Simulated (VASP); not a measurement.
# GaMo (Cmmm) in VASP: single point with PBE

Aim: the single point of GaMo with PBE.

All numbers are computed with VASP 6.6.1; they aren't measurements. Logs are shortened: lines on timing, memory, paths and dates and some standing lists are left out, and cuts for length are marked.

### Step 1. The cell of the first run

Symmetry: Cmmm, No. 65, orthorhombic system. The conventional cell has a = 6.308 Å, b = 6.972 Å, c = 2.777 Å, α = 90.00°, β = 90.00°, γ = 90.00°. Within 3.4 Å of Ga (site symmetry 2mm) lie 3 Ga at 2.55 to 2.78 Å and 8 Mo at 2.71 to 2.83 Å. Within 3.6 Å of Mo (site symmetry m2m) lie 8 Ga at 2.71 to 2.83 Å and 5 Mo at 2.75 to 3.24 Å.

The cell was generated, and may not be a known phase.

### Step 2. Single point, PBE

The input, INCAR:

```
  PREC = Accurate
  ENCUT = 520
  EDIFF = 1E-6
  ISMEAR = 0
  SIGMA = 0.2
  LREAL = F
  LASPH = T
  NELM = 80
  ALGO = Normal
  ISIF = 2
  LWAVE = F
  LCHARG = F
  GGA = PE
  NBANDS = 35
```

The input, KPOINTS:

```
regular mesh
0
Gamma
  4 4 6
```

The input, POSCAR:

```
GaMo
1.0
    3.4859372390     -3.1540830769      0.0000000000
    3.4859372390      3.1540830769      0.0000000000
    0.0000000000      0.0000000000      2.7767230650
Ga Mo
2 2
Direct
    0.7979698361      0.2020301639      0.5000000000
    0.2020301639      0.7979698361      0.5000000000
    0.3024393290      0.3024393290      0.0000000000
    0.6975606710      0.6975606710      0.0000000000
```

Potentials or basis: VASP PAW PBE potentials, release 64 (Ga_d, Mo_sv).

The run is started by

```
$ cat potpaw_PBE.64/Ga_d/POTCAR potpaw_PBE.64/Mo_sv/POTCAR > POTCAR
$ mpirun -np 1 vasp_std > vasp.out
```

OUTCAR:

```text
PREC = Accurate
   ENCUT = 520
   EDIFF = 1E-6
   ISMEAR = 0
   LREAL = F
   LASPH = T
   NELM = 80
   ISIF = 2
   GGA = PE

 ion  position               nearest neighbor table
   1  0.798  0.202  0.500-   2 2.55   3 2.71   4 2.71   3 2.71   4 2.71   3 2.83   3 2.83   4 2.83
                             4 2.83
   2  0.202  0.798  0.500-   1 2.55   3 2.71   4 2.71   3 2.71   4 2.71   3 2.83   3 2.83   4 2.83
                             4 2.83
   3  0.302  0.302  0.000-   1 2.71   2 2.71   1 2.71   2 2.71   4 2.75   2 2.83   2 2.83   1 2.83
                             1 2.83   4 3.24   4 3.24
   4  0.698  0.698  0.000-   1 2.71   2 2.71   1 2.71   2 2.71   3 2.75   2 2.83   1 2.83   1 2.83
                             2 2.83   3 3.24   3 3.24

  LATTYP: Found a base centered orthorhombic cell.
 ALAT       =     6.3081661538
 B/A-ratio  =     1.1052141475
 C/A-ratio  =     0.4401791261

  Lattice vectors:

 A1 = (  -3.4859372390,  -3.1540830769,   0.0000000000)
 A2 = (   3.4859372390,  -3.1540830769,   0.0000000000)
 A3 = (   0.0000000000,   0.0000000000,   2.7767230650)

Analysis of symmetry for initial positions (statically):
=====================================================================
 Subroutine PRICEL returns:
 Original cell was already a primitive cell.

 Routine SETGRP: Setting up the symmetry group for a
 base centered orthorhombic supercell.

 Subroutine GETGRP returns: Found  8 space group operations
 (whereof  8 operations were pure point group operations)
 out of a pool of  8 trial point group operations.

The static configuration has the point symmetry D_2h.

Analysis of symmetry for dynamics (positions and initial velocities):
=====================================================================
 Subroutine PRICEL returns:
 Original cell was already a primitive cell.

 Routine SETGRP: Setting up the symmetry group for a
 base centered orthorhombic supercell.

 Subroutine GETGRP returns: Found  8 space group operations
 (whereof  8 operations were pure point group operations)
 out of a pool of  8 trial point group operations.

The dynamic configuration has the point symmetry D_2h.

 Subroutine INISYM returns: Found  8 space group operations
 (whereof  8 operations are pure point group operations),
 and found     1 'primitive' translations

----------------------------------------------------------------------------------------

                                     Primitive cell

  volume of cell :      61.0598

  direct lattice vectors                    reciprocal lattice vectors
     3.485937239 -3.154083077  0.000000000     0.143433449 -0.158524677  0.000000000
     3.485937239  3.154083077  0.000000000     0.143433449  0.158524677  0.000000000
     0.000000000  0.000000000  2.776723065     0.000000000  0.000000000  0.360136743

  length of vectors
     4.701063549  4.701063549  2.776723065     0.213783131  0.213783131  0.360136743

  position of ions in fractional coordinates (direct lattice)
     0.797969836  0.202030164  0.500000000
     0.202030164  0.797969836  0.500000000
     0.302439329  0.302439329  0.000000000
     0.697560671  0.697560671  0.000000000

  ion indices of the primitive-cell ions
   primitive index   ion index
                 1           1
                 2           2
                 3           3
                 4           4

----------------------------------------------------------------------------------------

 KPOINTS: regular mesh

Automatic generation of k-mesh.
 Grid dimensions read from file:
 generate k-points for:    4    4    6

 Generating k-lattice:

  Cartesian coordinates                     Fractional coordinates (reciprocal lattice)
     0.035858362 -0.039631169  0.000000000     0.250000000  0.000000000  0.000000000
     0.035858362  0.039631169  0.000000000     0.000000000  0.250000000  0.000000000
     0.000000000  0.000000000  0.060022790     0.000000000  0.000000000  0.166666667

  Length of vectors
     0.053445783  0.053445783  0.060022790

  Shift w.r.t. Gamma in fractional coordinates (k-lattice)
     0.000000000  0.000000000  0.000000000

 Subroutine IBZKPT returns following result:
 ===========================================

 Found     28 irreducible k-points:

 Following reciprocal coordinates:
            Coordinates               Weight
  0.000000  0.000000  0.000000      1.000000
  0.250000  0.000000  0.000000      4.000000
  0.500000  0.000000  0.000000      2.000000
  0.250000  0.250000  0.000000      2.000000
  0.500000  0.250000  0.000000      4.000000
 -0.250000  0.250000  0.000000      2.000000
[... 16 lines left out ...]
  0.250000  0.000000  0.500000      4.000000
  0.500000  0.000000  0.500000      2.000000
 [... further k-points ...]
   k-points           NKPTS =     28   k-points in BZ     NKDIM =     28   number of bands    NBANDS=     35
   number of dos      NEDOS =    301   number of ions     NIONS =      4
   total plane-waves  NPLWV =  31104
   dimension x,y,z NGX =    36 NGY =   36 NGZ =   24
   dimension x,y,z NGXF=    72 NGYF=   72 NGZF=   48
   ions per type =               2   2
   NGX,Y,Z   is equivalent  to a cutoff of  12.73, 12.73, 14.37 a.u.
   NGXF,Y,Z  is equivalent  to a cutoff of  25.46, 25.46, 28.74 a.u.
 SYSTEM =  unknown system
   PREC   = accura    normal or accurate (medium, high low for compatibility)
   ISTART =      0    job   : 0-new  1-cont  2-samecut
   ICHARG =      2    charge: 1-file 2-atom 10-const
   ISPIN  =      1    spin polarized calculation?
   LNONCOLLINEAR =      F non collinear calculations
   LSORBIT =      F    spin-orbit coupling
   LASPH  =      T    aspherical Exc in radial PAW
   ENCUT  =  520.0 eV  38.22 Ry    6.18 a.u.   8.74  8.74  5.16*2*pi/ulx,y,z
   NELM   =     80;   NELMIN=  2; NELMDL= -5     # of ELM steps
   EDIFF  = 0.1E-05   stopping-criterion for ELM
   LREAL  =      F    real-space projection
   EDIFFG = 0.1E-04   stopping-criterion for IOM
   NSW    =      0    number of steps for IOM
   IBRION =     -1    ionic relax: 0-MD 1-quasi-New 2-CG
   NFREE  =      0    steps in history (QN), initial steepest desc. (CG)
   ISIF   =      2    stress and relaxation
   ISYM   =      2    0-nonsym 1-usesym 2-fastsym
   POTIM  = 0.5000    time-step for ionic-motion
   TEBEG  =    0.0;   TEEND  =   0.0 temperature during run
   PSTRESS=    0.0 pullay stress
   NELECT =      54.0000    total number of electrons
   NUPDOWN=      -1.0000    fix difference up-down
   EMIN   =  10.00;   EMAX   =-10.00  energy-range for DOS
   EFERMI =   0.00;   METHOD = LEGACY
   ISMEAR =     0;   SIGMA  =   0.20  broadening in eV -4-tet -1-fermi 0-gaus
   EFERMI_NEDOS =   21; number of points for ismear=-14 and -15
   IALGO  =     38    algorithm
   IMIX   =      4    mixing-type and parameters
     AMIX     =   0.40;   BMIX     =  1.00
     AMIX_MAG =   1.60;   BMIX_MAG =  1.00
  volume/ion in A,a.u.               =      15.26       103.01
  Fermi-wavevector in a.u.,A,eV,Ry     =   1.571403  2.969522 33.596980  2.469308
  Thomas-Fermi vector in A             =   2.672992
   LORBIT       =      0    0 simple, 1 ext, 2 COOP (PROOUT), +10 PAW based schemes
   GGA     = PE    functional components
   LHFCALC =     F    Hartree Fock is set to
   AEXX    =    0.0000 exact exchange contribution
   IVDW    =     0    specifies the selected vdW correction
   LEPSILON=     F    determine dielectric tensor
   LRPA    =     F    only Hartree local field effects (RPA)
 non-spin polarized calculation
 Gauss-broadening in eV      SIGMA  =   0.20
  energy-cutoff  :      520.00
  volume of cell :       61.06
 maximum number of plane-waves:      1662
 NGX is ok and might be reduce to    36

 number of electron      54.0000012 magnetization

 Free energy of the ion-electron system (eV)
  ---------------------------------------------------
  ext. energy  EPLUGINS =         0.00000000
  ---------------------------------------------------
  free energy    TOTEN  =       -27.45405583 eV

  energy without entropy =      -27.40405918  energy(sigma->0) =      -27.42905751

 E-fermi :  10.2048     XC(G=0): -12.8344

 val. band max:       10.1761465181   @ k =   0.5000   0.0000   0.3333
 cond. band min:      10.3197361160   @ k =   0.5000   0.2500   0.1667
 fundamental gap:      0.1435895979
 Fermi energy:        10.2047670053

 k-point     1 :       0.0000    0.0000    0.0000
  band No.  band energies     occupation
      1     -50.8037      2.00000
      2     -50.7368      2.00000
      3     -25.1272      2.00000
      4     -24.9301      2.00000
      5     -24.7956      2.00000
      6     -24.6808      2.00000
[... 27 lines left out ...]
     34      15.1966      0.00000
     35      16.5705      0.00000

 k-point     2 :       0.2500    0.0000    0.0000
  band No.  band energies     occupation
      1     -50.8001      2.00000
      2     -50.7403      2.00000
      3     -25.1291      2.00000
      4     -24.9173      2.00000
      5     -24.8115      2.00000
      6     -24.6810      2.00000
[... 27 lines left out ...]
     34      15.4062      0.00000
     35      16.4388      0.00000

 k-point     3 :       0.5000    0.0000    0.0000
  band No.  band energies     occupation
      1     -50.7961      2.00000
      2     -50.7442      2.00000
      3     -25.1308      2.00000
      4     -24.8982      2.00000
      5     -24.8344      2.00000
      6     -24.6806      2.00000
[... 27 lines left out ...]
     34      15.7186      0.00000
     35      18.2424      0.00000

 k-point     4 :       0.2500    0.2500    0.0000
  band No.  band energies     occupation
      1     -50.7971      2.00000
      2     -50.7432      2.00000
      3     -25.1292      2.00000
      4     -24.9663      2.00000
      5     -24.7630      2.00000
      6     -24.6843      2.00000
[... 27 lines left out ...]
     34      17.2640      0.00000
     35      17.4657      0.00000

 k-point     5 :       0.5000    0.2500    0.0000
  band No.  band energies     occupation
      1     -50.7928      2.00000
      2     -50.7475      2.00000
      3     -25.1388      2.00000
      4     -24.9574      2.00000
      5     -24.7758      2.00000
      6     -24.6752      2.00000
[... 638 lines left out ...]
 k-point    22 :       0.0000    0.0000    0.5000
  band No.  band energies     occupation
      1     -50.7087      2.00000
      2     -50.6445      2.00000
      3     -25.3344      2.00000
      4     -25.2417      2.00000
      5     -25.0184      2.00000
      6     -24.8260      2.00000
[... 27 lines left out ...]
     34      16.0087      0.00000
     35      16.3465      0.00000

 k-point    23 :       0.2500    0.0000    0.5000
  band No.  band energies     occupation
      1     -50.7054      2.00000
      2     -50.6477      2.00000
      3     -25.3272      2.00000
      4     -25.2479      2.00000
      5     -25.0195      2.00000
      6     -24.8136      2.00000
[... 27 lines left out ...]
     34      15.6047      0.00000
     35      16.1112      0.00000

 k-point    24 :       0.5000    0.0000    0.5000
  band No.  band energies     occupation
      1     -50.7016      2.00000
      2     -50.6514      2.00000
      3     -25.3185      2.00000
      4     -25.2554      2.00000
      5     -25.0206      2.00000
      6     -24.7952      2.00000
[... 27 lines left out ...]
     34      14.6126      0.00000
     35      16.5231      0.00000

 [... further k-points ...]

------------------------ aborting loop because EDIFF is reached ----------------------------------------

  FORCE on cell =-STRESS in cart. coord.  units (eV):
  Direction    XX          YY          ZZ          XY          YZ          ZX
  --------------------------------------------------------------------------------------
  -------------------------------------------------------------------------------------
  Total        0.3517525      0.1489263      0.1334590      0.0000000      0.0000000      0.0000000
  in kB        9.2298047      3.9077493      3.5018956      0.0000000      0.0000000      0.0000000
  external PRESSURE =       5.5464832 kB  Pullay stress =       0.0000000 kB

 VOLUME and BASIS-vectors are now :
 -----------------------------------------------------------------------------
  energy-cutoff  :      520.00
  volume of cell :       61.06
      direct lattice vectors                 reciprocal lattice vectors
     3.485937239 -3.154083077  0.000000000     0.143433449 -0.158524677  0.000000000
     3.485937239  3.154083077  0.000000000     0.143433449  0.158524677  0.000000000
     0.000000000  0.000000000  2.776723065     0.000000000  0.000000000  0.360136743

 POSITION                                       TOTAL-FORCE (eV/Angst)
 -----------------------------------------------------------------------------------
      3.48594     -1.87964      1.38836         0.000000     -0.048752     -0.000000
      3.48594      1.87964      1.38836         0.000000      0.048752      0.000000
      2.10857      0.00000      0.00000        -0.007225      0.000000     -0.000000
      4.86331      0.00000      0.00000         0.007225      0.000000      0.000000
 -----------------------------------------------------------------------------------
    total drift:                                0.000000      0.000000     -0.000000

  FREE ENERGIE OF THE ION-ELECTRON SYSTEM (eV)
  ---------------------------------------------------
  free  energy   TOTEN  =       -27.4540558324 eV

  energy  without entropy=      -27.4040591787  energy(sigma->0) =      -27.42905751
```

Wall time 39 s (1 thread of Intel Xeon 8481C, shared host); peak memory 0.2 GiB.

Results:

- Free energy: -27.4541 eV
- Pressure: 0.6 GPa
- Largest force: 0.049 eV/Å
- Band gap on the k mesh: zero (bands 27 and 28 overlap by 1.34 eV)

Forces on the atoms (eV/Å):
```
Ga   0.000 -0.049  0.000
Ga   0.000  0.049  0.000
Mo  -0.007  0.000  0.000
Mo   0.007  0.000  0.000
```

Stress tensor (GPa, compression positive):
```
0.92 0.00 0.00
0.00 0.39 0.00
0.00 0.00 0.35
```

Caveat: the k points lie up to 0.38 Å⁻¹ apart, too coarse for converged energies and pressures of a metal.

The gap in the log of VASP goes by the Fermi energy; the results here count the filled bands.